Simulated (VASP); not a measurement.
# Sb (P6_3/mmc) in VASP: further runs

Sb is run at these levels: PBE; tasks: relaxation of shape and atoms at fixed volume, single point.

Program: VASP 6.6.1. These are calculated values, not measurements. Logs are shortened: lines on timing, memory, paths and dates and some standing lists are left out, and cuts for length are marked.

### 1 The cell of the first run

Symmetry: P6_3/mmc, No. 194, hexagonal system. Conventional cell: a = 2.780 Å, b = 2.780 Å, c = 4.262 Å, α = 90.00°, β = 90.00°, γ = 120.00°. Within 3.5 Å of Sb (site symmetry -6m2) lie 12 Sb at 2.67 to 2.78 Å.

This isn't the form of Sb at room conditions, which is rhombohedral.

### 2 Relaxation of shape and atoms at fixed volume, PBE

Input file INCAR:

```
SYSTEM = Sb
PREC     = Accurate       ! precision mode
ENCUT    = 500            ! plane-wave cutoff, eV
EDIFF    = 1E-7           ! SCF threshold, eV
ISMEAR   = -1             ! smearing method
SIGMA    = 0.05           ! smearing width, eV
LREAL    = .False.        ! projectors in reciprocal space
LASPH    = .True.         ! aspherical terms in the spheres
NELM     = 120            ! most SCF steps
ALGO     = Normal         ! electronic algorithm
ISIF     = 4              ! what is computed and relaxed
LWAVE    = .False.        ! write WAVECAR
LCHARG   = .False.        ! write CHGCAR
GGA      = PE             ! functional
IBRION   = 2              ! ionic algorithm
NSW      = 50             ! ionic steps
EDIFFG   = -0.005         ! ionic threshold
GGA_COMPAT= .False.      
NELMIN   = 4
```

Input file KPOINTS:

```
Automatic mesh
0
Gamma
  13 13 7
  0 0 0
```

Input file POSCAR:

```
Sb
1.0
    2.7802039763      0.0000000000      0.0000000000
   -1.3901019882      2.4077272711      0.0000000000
    0.0000000000      0.0000000000      4.2618150334
Sb
2
Direct
    0.3333333333      0.6666666667      0.2500000000
    0.6666666667      0.3333333333      0.7500000000
```

Potentials or basis: VASP PAW PBE potentials, release 64 (Sb).

Command:

```sh
> cat potpaw_PBE.64/Sb/POTCAR > POTCAR
> mpirun -np 1 vasp_std > vasp.out
```

OUTCAR:

```text
SYSTEM = Sb
   PREC = Accurate
   ENCUT = 500
   EDIFF = 1E-7
   ISMEAR = -1
   LREAL = .False.
   LASPH = .True.
   NELM = 120
   ISIF = 4
   GGA = PE
   IBRION = 2
   NSW = 50
   EDIFFG = -0.005
   NELMIN = 4

 ion  position               nearest neighbor table
   1  0.333  0.667  0.250-   2 2.67   2 2.67   2 2.67   2 2.67   2 2.67   2 2.67
   2  0.667  0.333  0.750-   1 2.67   1 2.67   1 2.67   1 2.67   1 2.67   1 2.67

  LATTYP: Found a hexagonal cell.
 ALAT       =     2.7802039763
 C/A-ratio  =     1.5329145162

  Lattice vectors:

 A1 = (   2.7802039763,   0.0000000000,   0.0000000000)
 A2 = (  -1.3901019882,   2.4077272711,   0.0000000000)
 A3 = (   0.0000000000,   0.0000000000,   4.2618150334)

Analysis of symmetry for initial positions (statically):
=====================================================================
 Subroutine PRICEL returns:
 Original cell was already a primitive cell.

 Routine SETGRP: Setting up the symmetry group for a
 hexagonal supercell.

 Subroutine GETGRP returns: Found 24 space group operations
 (whereof 12 operations were pure point group operations)
 out of a pool of 24 trial point group operations.

The static configuration has the point symmetry D_3d.
 The point group associated with its full space group is D_6h.

Analysis of symmetry for dynamics (positions and initial velocities):
=====================================================================
 Subroutine PRICEL returns:
 Original cell was already a primitive cell.

 Routine SETGRP: Setting up the symmetry group for a
 hexagonal supercell.

 Subroutine GETGRP returns: Found 24 space group operations
 (whereof 12 operations were pure point group operations)
 out of a pool of 24 trial point group operations.

The dynamic configuration has the point symmetry D_3d.
 The point group associated with its full space group is D_6h.

 Subroutine INISYM returns: Found 24 space group operations
 (whereof 12 operations are pure point group operations),
 and found     1 'primitive' translations

----------------------------------------------------------------------------------------

                                     Primitive cell

  volume of cell :      28.5285

  direct lattice vectors                    reciprocal lattice vectors
     2.780203976  0.000000000  0.000000000     0.359685839  0.207664716  0.000000000
    -1.390101988  2.407727271  0.000000000     0.000000000  0.415329432  0.000000000
     0.000000000  0.000000000  4.261815033     0.000000000  0.000000000  0.234641812

  length of vectors
     2.780203976  2.780203976  4.261815033     0.415329432  0.415329432  0.234641812

  position of ions in fractional coordinates (direct lattice)
     0.333333333  0.666666667  0.250000000
     0.666666667  0.333333333  0.750000000

  ion indices of the primitive-cell ions
   primitive index   ion index
                 1           1
                 2           2

----------------------------------------------------------------------------------------

 KPOINTS: Automatic mesh

Automatic generation of k-mesh.
 Grid dimensions read from file:
 generate k-points for:   13   13    7

 Generating k-lattice:

  Cartesian coordinates                     Fractional coordinates (reciprocal lattice)
     0.027668141  0.015974209  0.000000000     0.076923077 -0.000000000  0.000000000
     0.000000000  0.031948418  0.000000000     0.000000000  0.076923077  0.000000000
     0.000000000  0.000000000  0.033520259     0.000000000  0.000000000  0.142857143

  Length of vectors
     0.031948418  0.031948418  0.033520259

  Shift w.r.t. Gamma in fractional coordinates (k-lattice)
     0.000000000  0.000000000  0.000000000

 Subroutine IBZKPT returns following result:
 ===========================================

 Found     84 irreducible k-points:

 Following reciprocal coordinates:
            Coordinates               Weight
  0.000000  0.000000  0.000000      1.000000
  0.076923  0.000000  0.000000      6.000000
  0.153846  0.000000  0.000000      6.000000
  0.230769  0.000000  0.000000      6.000000
  0.307692  0.000000  0.000000      6.000000
  0.384615  0.000000  0.000000      6.000000
[... 16 lines left out ...]
  0.076923  0.000000  0.142857     12.000000
  0.153846  0.000000  0.142857     12.000000
 [... further k-points ...]
   k-points           NKPTS =     84   k-points in BZ     NKDIM =     84   number of bands    NBANDS=      9
   number of dos      NEDOS =    301   number of ions     NIONS =      2
   total plane-waves  NPLWV =  12800
   dimension x,y,z NGX =    20 NGY =   20 NGZ =   32
   dimension x,y,z NGXF=    40 NGYF=   40 NGZF=   64
   ions per type =               2
   NGX,Y,Z   is equivalent  to a cutoff of  11.96, 11.96, 12.48 a.u.
   NGXF,Y,Z  is equivalent  to a cutoff of  23.92, 23.92, 24.97 a.u.
 SYSTEM =  Sb
   PREC   = accura    normal or accurate (medium, high low for compatibility)
   ISTART =      0    job   : 0-new  1-cont  2-samecut
   ICHARG =      2    charge: 1-file 2-atom 10-const
   ISPIN  =      1    spin polarized calculation?
   LNONCOLLINEAR =      F non collinear calculations
   LSORBIT =      F    spin-orbit coupling
   LASPH  =      T    aspherical Exc in radial PAW
   ENCUT  =  500.0 eV  36.75 Ry    6.06 a.u.   5.07  5.07  7.77*2*pi/ulx,y,z
   NELM   =    120;   NELMIN=  4; NELMDL= -5     # of ELM steps
   EDIFF  = 0.1E-06   stopping-criterion for ELM
   LREAL  =      F    real-space projection
   EDIFFG = -.5E-02   stopping-criterion for IOM
   NSW    =     50    number of steps for IOM
   IBRION =      2    ionic relax: 0-MD 1-quasi-New 2-CG
   NFREE  =      1    steps in history (QN), initial steepest desc. (CG)
   ISIF   =      4    stress and relaxation
   ISYM   =      2    0-nonsym 1-usesym 2-fastsym
   POTIM  = 0.5000    time-step for ionic-motion
   TEBEG  =    0.0;   TEEND  =   0.0 temperature during run
   PSTRESS=    0.0 pullay stress
   NELECT =      10.0000    total number of electrons
   NUPDOWN=      -1.0000    fix difference up-down
   EMIN   =  10.00;   EMAX   =-10.00  energy-range for DOS
   EFERMI =   0.00;   METHOD = LEGACY
   ISMEAR =    -1;   SIGMA  =   0.05  broadening in eV -4-tet -1-fermi 0-gaus
   EFERMI_NEDOS =   21; number of points for ismear=-14 and -15
   IALGO  =     38    algorithm
   IMIX   =      4    mixing-type and parameters
     AMIX     =   0.40;   BMIX     =  1.00
     AMIX_MAG =   1.60;   BMIX_MAG =  1.00
  volume/ion in A,a.u.               =      14.26        96.26
  Fermi-wavevector in a.u.,A,eV,Ry     =   1.154291  2.181294 18.128236  1.332388
  Thomas-Fermi vector in A             =   2.290929
   LORBIT       =      0    0 simple, 1 ext, 2 COOP (PROOUT), +10 PAW based schemes
   GGA     = PE    functional components
   LHFCALC =     F    Hartree Fock is set to
   AEXX    =    0.0000 exact exchange contribution
   IVDW    =     0    specifies the selected vdW correction
   LEPSILON=     F    determine dielectric tensor
   LRPA    =     F    only Hartree local field effects (RPA)
 conjugate gradient relaxation of ions
 non-spin polarized calculation
  energy-cutoff  :      500.00
  volume of cell :       28.53
 maximum number of plane-waves:       739
   NGX = 11   NGY = 11   NGZ = 15

--------------------------------------- Ionic step        1  -------------------------------------------

 number of electron      10.0000001 magnetization

 Free energy of the ion-electron system (eV)
  ---------------------------------------------------
  ext. energy  EPLUGINS =         0.00000000
  ---------------------------------------------------
  free energy    TOTEN  =         0.13271277 eV

  energy without entropy =        0.13907869  energy(sigma->0) =        0.13589573

------------------------ aborting loop because EDIFF is reached ----------------------------------------

  FORCE on cell =-STRESS in cart. coord.  units (eV):
  Direction    XX          YY          ZZ          XY          YZ          ZX
  --------------------------------------------------------------------------------------
  -------------------------------------------------------------------------------------
  Total       30.9231549     30.9231549     33.5452158     -0.0000000      0.0000000      0.0000000
  in kB     1736.6641106   1736.6641105   1883.9207229     -0.0000000      0.0000000      0.0000000
  external PRESSURE =    1785.7496480 kB  Pullay stress =       0.0000000 kB
[... 129 lines left out ...]
  energy  without entropy=        0.1113148103  energy(sigma->0) =        0.10631628

--------------------------------------- Ionic step        5  -------------------------------------------

 number of electron       9.9999999 magnetization

 Free energy of the ion-electron system (eV)
  ---------------------------------------------------
  ext. energy  EPLUGINS =         0.00000000
  ---------------------------------------------------
  free energy    TOTEN  =         0.10122727 eV

  energy without entropy =        0.11094257  energy(sigma->0) =        0.10608492

 E-fermi :  19.8799     XC(G=0): -13.2473

 val. band max:       19.8661818943   @ k =   0.3077   0.2308   0.0000
 cond. band min:      19.8910636081   @ k =   0.3077   0.0769   0.2857
 fundamental gap:      0.0248817139
 Fermi energy:        19.8798853201

 k-point     1 :       0.0000    0.0000    0.0000
  band No.  band energies     occupation
      1      -0.2426      2.00000
      2       8.6128      2.00000
      3       8.6331      2.00000
      4      26.5706      0.00000
      5      26.5706      0.00000
      6      28.1802      0.00000
      7      28.9969      0.00000
      8      28.9969      0.00000
      9      29.4113      0.00000
[... 265 lines left out ...]
 k-point    24 :       0.1538    0.0000    0.1429
  band No.  band energies     occupation
      1       0.6396      2.00000
      2       6.9619      2.00000
      3      12.0295      2.00000
      4      21.0771      0.00000
      5      23.9955      0.00000
      6      26.4121      0.00000
      7      26.6792      0.00000
      8      28.7506      0.00000
      9      29.7467      0.00000

 [... further k-points ...]

------------------------ aborting loop because EDIFF is reached ----------------------------------------

  FORCE on cell =-STRESS in cart. coord.  units (eV):
  Direction    XX          YY          ZZ          XY          YZ          ZX
  --------------------------------------------------------------------------------------
  -------------------------------------------------------------------------------------
  Total       31.6961753     31.6961753     31.7099827     -0.0000000     -0.0000000      0.0000000
  in kB     1780.0774285   1780.0774283   1780.8528635     -0.0000001     -0.0000000      0.0000000
  external PRESSURE =    1780.3359068 kB  Pullay stress =       0.0000000 kB
[... 17 lines left out ...]
  FREE ENERGIE OF THE ION-ELECTRON SYSTEM (eV)
  ---------------------------------------------------
  free  energy   TOTEN  =         0.1012272748 eV

  energy  without entropy=        0.1109425725  energy(sigma->0) =        0.10608492

 reached required accuracy - stopping structural energy minimisation
```

Run time: 37 s. Hardware: 1 thread of Intel Xeon 8481C, shared host; peak memory 0.15 GiB.

Results:

```yaml
Free_energy: 0.1012 eV
Energy_gained_by_relaxing: 15.7 meV/atom
Ionic_steps: 5
Pressure_after_relaxing: 178.0 GPa
Band_gap_on_the_k_mesh: zero (bands 5 and 6 overlap by 13.67 eV)
```

Stress tensor (GPa, compression positive):
```
178.01   0.00   0.00
  0.00 178.01   0.00
  0.00   0.00 178.09
```

The path:
| step | energy change (eV) | largest force (eV/Å) | pressure (GPa) | volume (Å³) |
| --- | --- | --- | --- | --- |
| 1 | 0.0000 | 0.0000 | 178.57 | 28.53 |
| 2 | -0.0242 | 0.0000 | 178.33 | 28.53 |
| 3 | -0.0310 | 0.0000 | 177.97 | 28.53 |
| 4 | -0.0314 | 0.0000 | 178.00 | 28.53 |
| 5 | -0.0315 | 0.0000 | 178.03 | 28.53 |

Final structure:
```
CELL_PARAMETERS angstrom
2.73827 0.00000 0.00000
-1.36914 2.37141 0.00000
0.00000 0.00000 4.39334
ATOMIC_POSITIONS crystal
Sb 0.33333 0.66667 0.25000
Sb 0.66667 0.33333 0.75000
```

Caveat: spin-orbit coupling is left out, which moves the levels of the heavy elements.

### 3 Relaxation of shape and atoms at fixed volume, PBE

This run uses another cell than the first one, of 12.34 Å³/atom.

Input file INCAR:

```
SYSTEM = Sb
  PREC = Accurate
  ENCUT = 500
  EDIFF = 1E-7
  ISMEAR = -1
  SIGMA = 0.05
  LREAL = .False.
  LASPH = .True.
  NELM = 120
  ALGO = Normal
  ISIF = 4
  LWAVE = .False.
  LCHARG = .False.
  GGA = PE
  IBRION = 2
  NSW = 50
  EDIFFG = -0.005
  GGA_COMPAT = .False.
  NELMIN = 4
```

Input file KPOINTS:

```
regular mesh
0
Gamma
  13 13 7
  0 0 0
```

Input file POSCAR:

```
Sb
1.0
    2.6493929938      0.0000000000      0.0000000000
   -1.3246964969      2.2944416373      0.0000000000
    0.0000000000      0.0000000000      4.0612929795
Sb
2
Direct
    0.3333333333      0.6666666667      0.2500000000
    0.6666666667      0.3333333333      0.7500000000
```

Potentials or basis: VASP PAW PBE potentials, release 64 (Sb).

Command:

```sh
> cat potpaw_PBE.64/Sb/POTCAR > POTCAR
> mpirun -np 1 vasp_std > vasp.out
```

OUTCAR:

```text
SYSTEM = Sb
   PREC = Accurate
   ENCUT = 500
   EDIFF = 1E-7
   ISMEAR = -1
   LREAL = .False.
   LASPH = .True.
   NELM = 120
   ISIF = 4
   GGA = PE
   IBRION = 2
   NSW = 50
   EDIFFG = -0.005
   NELMIN = 4

 ion  position               nearest neighbor table
   1  0.333  0.667  0.250-   2 2.54   2 2.54   2 2.54   2 2.54   2 2.54   2 2.54   2 3.67   2 3.67
                             2 3.67   2 3.67   2 3.67   2 3.67
   2  0.667  0.333  0.750-   1 2.54   1 2.54   1 2.54   1 2.54   1 2.54   1 2.54   1 3.67   1 3.67
                             1 3.67   1 3.67   1 3.67   1 3.67

  LATTYP: Found a hexagonal cell.
 ALAT       =     2.6493929938
 C/A-ratio  =     1.5329145163

  Lattice vectors:

 A1 = (   2.6493929938,   0.0000000000,   0.0000000000)
 A2 = (  -1.3246964969,   2.2944416373,   0.0000000000)
[... 411 lines left out ...]
 fundamental gap:      0.0147264305
 Fermi energy:        23.5057759997

 k-point     1 :       0.0000    0.0000    0.0000
  band No.  band energies     occupation
      1       1.0701      2.00000
      2      10.5987      2.00000
      3      11.6612      2.00000
      4      30.9699      0.00000
      5      30.9699      0.00000
      6      31.1150      0.00000
      7      32.8759      0.00000
      8      33.2593      0.00000
      9      33.2593      0.00000
[... 265 lines left out ...]
 k-point    24 :       0.1538    0.0000    0.1429
  band No.  band energies     occupation
      1       2.0585      2.00000
      2       9.2071      2.00000
      3      14.9856      2.00000
      4      24.8072      0.00000
      5      27.9920      0.00000
      6      29.8637      0.00000
      7      30.9160      0.00000
      8      32.6108      0.00000
      9      33.8442      0.00000

 [... further k-points ...]

------------------------ aborting loop because EDIFF is reached ----------------------------------------

  FORCE on cell =-STRESS in cart. coord.  units (eV):
  Direction    XX          YY          ZZ          XY          YZ          ZX
  --------------------------------------------------------------------------------------
  -------------------------------------------------------------------------------------
  Total       47.3615608     47.3615608     47.3626334      0.0000000      0.0000000      0.0000000
  in kB     3073.6107686   3073.6107692   3073.6803770      0.0000000      0.0000000      0.0000000
  external PRESSURE =    3073.6339716 kB  Pullay stress =       0.0000000 kB
[... 17 lines left out ...]
  FREE ENERGIE OF THE ION-ELECTRON SYSTEM (eV)
  ---------------------------------------------------
  free  energy   TOTEN  =         5.7588529886 eV

  energy  without entropy=        5.7672285322  energy(sigma->0) =        5.76304076

 reached required accuracy - stopping structural energy minimisation
```

CONTCAR:

```text
Sb
   1.00000000000000
     2.6128892596268494   -0.0000000000000000    0.0000000000000000
    -1.3064446298134247    2.2628284763542008   -0.0000000000000000
     0.0000000000000000    0.0000000000000000    4.1755633784275723
  Sb
     2
Direct
     0.3333333332999970    0.6666666667000030    0.2500000000000000
     0.6666666667000030    0.3333333332999970    0.7500000000000000

  0.00000000E+00  0.00000000E+00  0.00000000E+00
  0.00000000E+00  0.00000000E+00  0.00000000E+00
```

Wall time 55 s (1 thread of AMD EPYC (Zen 4), shared host); peak memory 0.11 GiB.

Results:

```yaml
Free_energy: 5.7589 eV
Energy_gained_by_relaxing: 21.0 meV/atom
Ionic_steps: 7
Pressure_after_relaxing: 307.4 GPa
Band_gap_on_the_k_mesh: zero (bands 5 and 6 overlap by 14.20 eV)
```

Step by step:
```
step  energy change (eV)  largest force (eV/Å)  pressure (GPa)  volume (Å³)
   1              0.0000                0.0000          307.67        24.69
   2              0.0100                0.0000          308.17        24.69
   3             -0.0418                0.0000          307.35        24.69
   4             -0.0421                0.0000          307.36        24.69
   5             -0.0421                0.0000          307.37        24.69
   6             -0.0421                0.0000          307.36        24.69
   7             -0.0421                0.0000          307.36        24.69
```

Final structure:
```
Sb
1.0
     2.61289    0.00000    0.00000
    -1.30644    2.26283    0.00000
     0.00000    0.00000    4.17556
Sb
2
Direct
  0.33333 0.66667 0.25000
  0.66667 0.33333 0.75000
```

Caveat: spin-orbit coupling is left out, which moves the levels of the heavy elements.

### 4 Single point, PBE (18.65 Å³/atom)

This run uses another cell than the first one, of 18.65 Å³/atom.

Input file INCAR:

```
SYSTEM = Sb
PREC = Accurate
ENCUT = 500
EDIFF = 1E-6
ISMEAR = -1
SIGMA = 0.05
LREAL = .False.
LASPH = .True.
NELM = 120
ALGO = Normal
ISIF = 2
LWAVE = .False.
LCHARG = .True.
GGA = PE
LELF = .True.
LVHAR = .True.
NBANDS = 12
GGA_COMPAT = .False.
```

KPOINTS is that of step 3.

Input file POSCAR:

```
Sb
1.0
    3.0254566934      0.0000000000      0.0000000000
   -1.5127283467      2.6201223545      0.0000000000
    0.0000000000      0.0000000000      4.7062132774
Sb
2
Direct
    0.3333333333      0.6666666667      0.2500000000
    0.6666666667      0.3333333333      0.7500000000
```

Command:

```sh
> cat potpaw_PBE.64/Sb/POTCAR > POTCAR
> mpirun -np 1 vasp_std > vasp.out
```

Wall time 37 s (1 thread of Intel Xeon 8481C, shared host); peak memory 0.17 GiB.

The run converged. Its results:

- Free energy: -5.6320 eV
- Pressure: 55.7 GPa
- Band gap on the k mesh: zero (bands 5 and 6 overlap by 9.97 eV)

Stress tensor (GPa, compression positive):
```
55.57  0.00  0.00
 0.00 55.57  0.00
 0.00  0.00 55.90
```

Levels at points of the mesh, in eV from the Fermi level:
| k point | band 1 | band 2 | band 3 | band 4 | band 5 | band 6 | band 7 | band 8 | band 9 | band 10 |
| --- | --- | --- | --- | --- | --- | --- | --- | --- | --- | --- |
| (0.00, 0.00, 0.00) | -16.52 | -9.62 | -8.47 | 4.67 | 4.67 | 7.18 | 7.18 | 8.63 | 8.73 | 9.93 |

Caveat: the cell stands under pressure; spin-orbit coupling is left out, which moves the levels of the heavy elements.

### 5 Overview

| task | cell | gap on the mesh (eV) | pressure (GPa) |
| --- | --- | --- | --- |
| relaxation of shape and atoms at fixed volume | relaxed from a = 2.780, b = 2.780, c = 4.262 Å, angles 90.0, 90.0, 120.0°, 2 atoms | none | 178.0 |
| relaxation of shape and atoms at fixed volume | relaxed from a = 2.649, b = 2.649, c = 4.061 Å, angles 90.0, 90.0, 120.0°, 2 atoms | none | 307.4 |
| single point | a = 3.025, b = 3.025, c = 4.706 Å, angles 90.0, 90.0, 120.0°, 2 atoms | none | 55.7 |

Alike in all rows: level PBE; potentials or basis VASP PAW PBE potentials, release 64 (Sb); no spin polarisation; k mesh 13 × 13 × 7; cutoff (eV) 500; smearing fermi-dirac 0.05 eV.

Caveats: spin-orbit coupling is left out, which moves the levels of the heavy elements; the cell stands under pressure (at least some runs).

Absolute energies hang on the potentials; compare differences alone.

The gap in the log of VASP goes by the Fermi energy; the results here count the filled bands.